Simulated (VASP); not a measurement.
# InAs (F-43m) in VASP: settings compared, part 2 of 2

VASP 6.6.1.

## (4) Single point, HF

Input file POSCAR:

```
InAs
1.0
    0.0000000000      3.0438898545      3.0438898545
    3.0438898545      0.0000000000      3.0438898545
    3.0438898545      3.0438898545      0.0000000000
In As
1 1
Direct
    0.0000000000      0.0000000000      0.0000000000
    0.2500000000      0.2500000000      0.2500000000
```

Input file INCAR.step1:

```
PREC     = Accurate       # precision mode
ENCUT    = 520            # plane-wave cutoff, eV
EDIFF    = 1E-5           # SCF threshold, eV
ISMEAR   = 0              # smearing method
SIGMA    = 0.1            # smearing width, eV
LREAL    = False          # projectors in reciprocal space
LASPH    = True           # aspherical terms in the spheres
NELM     = 100            # most SCF steps
ALGO     = Normal         # electronic algorithm
ISIF     = 2              # what is computed and relaxed
LWAVE    = True           # write WAVECAR
LCHARG   = False          # write CHGCAR
NBANDS   = 16             # bands
GGA      = PE             # functional
```

Input file INCAR.step2:

```
PREC     = Accurate       # precision mode
ENCUT    = 520            # plane-wave cutoff, eV
EDIFF    = 1E-7           # SCF threshold, eV
ISMEAR   = 0              # smearing method
SIGMA    = 0.1            # smearing width, eV
LREAL    = False          # projectors in reciprocal space
LASPH    = True           # aspherical terms in the spheres
NELM     = 100            # most SCF steps
ALGO     = Normal         # electronic algorithm
ISIF     = 2              # what is computed and relaxed
LWAVE    = False          # write WAVECAR
LCHARG   = False          # write CHGCAR
GGA      = PE             # functional
LHFCALC  = True           # exact exchange
AEXX     = 1.0            # exact-exchange fraction
ALDAC    = 0.0          
AGGAC    = 0.0          
PRECFOCK = Normal       
NBANDS   = 16             # bands
ISTART   = 1
```

Input file KPOINTS:

```
regular mesh
0
Gamma
  4 4 4
```

Potentials or basis: VASP PAW PBE potentials, release 64 (In_d, As).

Command:

```bash
cat potpaw_PBE.64/In_d/POTCAR potpaw_PBE.64/As/POTCAR > POTCAR
cp INCAR.step1 INCAR
mpirun -np 1 vasp_std > vasp.out
cp INCAR.step2 INCAR
mpirun -np 1 vasp_std > vasp.out
```

OUTCAR:

```text
PREC = Accurate
   ENCUT = 520
   EDIFF = 1E-7
   ISMEAR = 0
   LREAL = False
   LASPH = True
   NELM = 100
   ISIF = 2
   GGA = PE
   LHFCALC = True
   AEXX = 1.0
   PRECFOCK = Normal
   ISTART = 1

 ion  position               nearest neighbor table
   1  0.000  0.000  0.000-   2 2.64   2 2.64   2 2.64   2 2.64
   2  0.250  0.250  0.250-   1 2.64   1 2.64   1 2.64   1 2.64

  LATTYP: Found a face centered cubic cell.
 ALAT       =     6.0877797090

  Lattice vectors:

 A1 = (   0.0000000000,   3.0438898545,   3.0438898545)
 A2 = (   3.0438898545,   0.0000000000,   3.0438898545)
 A3 = (   3.0438898545,   3.0438898545,   0.0000000000)

Analysis of symmetry for initial positions (statically):
=====================================================================
 Subroutine PRICEL returns:
 Original cell was already a primitive cell.

 Routine SETGRP: Setting up the symmetry group for a
 face centered cubic supercell.

 Subroutine GETGRP returns: Found 24 space group operations
 (whereof 24 operations were pure point group operations)
 out of a pool of 48 trial point group operations.

[... 150 lines left out ...]

  energy without entropy =      -15.54822123  energy(sigma->0) =      -15.54822123

 E-fermi :   2.7117     XC(G=0):   0.0000

 val. band max:        2.2810812381   @ k =   0.0000   0.0000   0.0000
 cond. band min:       8.5221095050   @ k =   0.0000   0.0000   0.0000
 fundamental gap:      6.2410282669
 Fermi energy:         2.7117112442

 k-point     1 :       0.0000    0.0000    0.0000
  band No.  band energies     occupation
      1     -18.7817      2.00000
      2     -18.7817      2.00000
      3     -18.7817      2.00000
      4     -18.6216      2.00000
      5     -18.6216      2.00000
      6     -14.0422      2.00000
[... 129 lines left out ...]
      3     -18.7052      2.00000
      4     -18.6376      2.00000
      5     -18.6162      2.00000
      6     -11.2801      2.00000
[... 8 lines left out ...]
     15      21.5011      0.00000
     16      21.7606      0.00000

------------------------ aborting loop because EDIFF is reached ----------------------------------------

  FORCE on cell =-STRESS in cart. coord.  units (eV):
  Direction    XX          YY          ZZ          XY          YZ          ZX
  --------------------------------------------------------------------------------------
  -------------------------------------------------------------------------------------
  Total        0.6664128      0.6664128      0.6664128     -0.0000000      0.0000000      0.0000000
  in kB       18.9294108     18.9294108     18.9294108     -0.0000000      0.0000000      0.0000000
  external PRESSURE =      18.9294108 kB  Pullay stress =       0.0000000 kB

 VOLUME and BASIS-vectors are now :
 -----------------------------------------------------------------------------
  energy-cutoff  :      520.00
  volume of cell :       56.40
      direct lattice vectors                 reciprocal lattice vectors
     0.000000000  3.043889855  3.043889855    -0.164263500  0.164263500  0.164263500
     3.043889855  0.000000000  3.043889855     0.164263500 -0.164263500  0.164263500
     3.043889855  3.043889855  0.000000000     0.164263500  0.164263500 -0.164263500

 POSITION                                       TOTAL-FORCE (eV/Angst)
 -----------------------------------------------------------------------------------
      0.00000      0.00000      0.00000         0.000000      0.000000      0.000000
      1.52194      1.52194      1.52194        -0.000000     -0.000000     -0.000000
 -----------------------------------------------------------------------------------
    total drift:                               -0.000004      0.000014      0.000006

  FREE ENERGIE OF THE ION-ELECTRON SYSTEM (eV)
  ---------------------------------------------------
  free  energy   TOTEN  =       -15.5482212262 eV

  energy  without entropy=      -15.5482212262  energy(sigma->0) =      -15.54822123
```

OUTCAR.step1:

```text
PREC = Accurate
   ENCUT = 520
   EDIFF = 1E-5
   ISMEAR = 0
   LREAL = False
[... 355 lines left out ...]
      0.00000      0.00000      0.00000        -0.000000     -0.000000     -0.000000
      1.52194      1.52194      1.52194         0.000000      0.000000      0.000000
 -----------------------------------------------------------------------------------
    total drift:                               -0.000000     -0.000000     -0.000000

  FREE ENERGIE OF THE ION-ELECTRON SYSTEM (eV)
  ---------------------------------------------------
  free  energy   TOTEN  =        -7.5638715437 eV

  energy  without entropy=       -7.5614611880  energy(sigma->0) =       -7.56266637
```

OSZICAR.step1:

```text
N       E                     dE             d eps       ncg     rms          rms(c)
DAV:   1     0.113241101872E+03    0.11324E+03   -0.83359E+03   256   0.121E+03
DAV:   2    -0.563900218497E+00   -0.11381E+03   -0.10900E+03   280   0.291E+02
DAV:   3    -0.767408464705E+01   -0.71102E+01   -0.70754E+01   320   0.726E+01
DAV:   4    -0.784642813607E+01   -0.17234E+00   -0.17224E+00   304   0.126E+01
DAV:   5    -0.785705382778E+01   -0.10626E-01   -0.10625E-01   400   0.271E+00    0.445E+00
DAV:   6    -0.758685005725E+01    0.27020E+00   -0.41064E-01   408   0.104E+01    0.248E+00
DAV:   7    -0.756110432528E+01    0.25746E-01   -0.12366E-01   368   0.295E+00    0.735E-01
DAV:   8    -0.756282921500E+01   -0.17249E-02   -0.13756E-02   320   0.129E+00    0.193E-01
DAV:   9    -0.756364964171E+01   -0.82043E-03   -0.11490E-03   288   0.270E-01    0.111E-01
DAV:  10    -0.756381649790E+01   -0.16686E-03   -0.18608E-04   312   0.190E-01    0.599E-02
DAV:  11    -0.756386963744E+01   -0.53140E-04   -0.13133E-04   264   0.114E-01    0.408E-02
DAV:  12    -0.756387154374E+01   -0.19063E-05   -0.54958E-06   264   0.237E-02
   1 F= -.75638715E+01 E0= -.75626664E+01  d E =-.241036E-02
```

Wall time 18 min (1 thread of Intel Xeon Platinum 8488C (Sapphire Rapids), shared host); peak memory 0.19 GiB.

What came out:

| Property | Result |
| --- | --- |
| Free energy | -15.5482 eV |
| Pressure | 1.9 GPa |
| Band gap on the k mesh | 6.24 eV, direct |

Levels at points of the mesh, in eV from the valence-band top:
| k point | band 6 | band 7 | band 8 | band 9 | band 10 | band 11 | band 12 | band 13 |
| --- | --- | --- | --- | --- | --- | --- | --- | --- |
| (0.00, 0.00, 0.00) | -16.32 | 0.00 | 0.00 | 0.00 | 6.24 | 10.34 | 10.34 | 10.34 |
| (0.50, 0.00, 0.00) | -14.37 | -7.45 | -1.25 | -1.25 | 7.20 | 11.13 | 11.13 | 13.52 |
| (0.50, 0.50, 0.00) | -13.62 | -7.50 | -2.98 | -2.98 | 7.27 | 8.12 | 16.88 | 17.30 |

Caveat: the k points lie up to 0.45 Å⁻¹ apart; the PAW data sets were made with another functional, which shifts forces and pressure a little; spin-orbit coupling is left out, which moves the levels of the heavy elements.

## (5) Summary

```tsv
level	potentials or basis	k mesh	grid for exact exchange (PRECFOCK)	gap on the mesh (eV)	pressure (GPa)
LDA	VASP PAW LDA potentials, release 64 (In_d, As)	12 × 12 × 12	-	none	-1.6
PBE0	VASP PAW PBE potentials, release 64 (In_d, As)	4 × 4 × 4	Normal	1.14	0.3
HF	VASP PAW PBE potentials, release 64 (In_d, As)	4 × 4 × 4	Normal	6.24	1.9
```

Alike in all rows: task single point; no spin polarisation; cell as given; cutoff (eV) 520; smearing gaussian 0.1 eV.

Caveats: some runs use coarse meshes; spin-orbit coupling is left out, which moves the levels of the heavy elements; the PAW data sets were made with another functional, which shifts forces and pressure a little (some runs).

Total energies depend on the potentials used, so only differences within one code and one set of settings carry meaning.
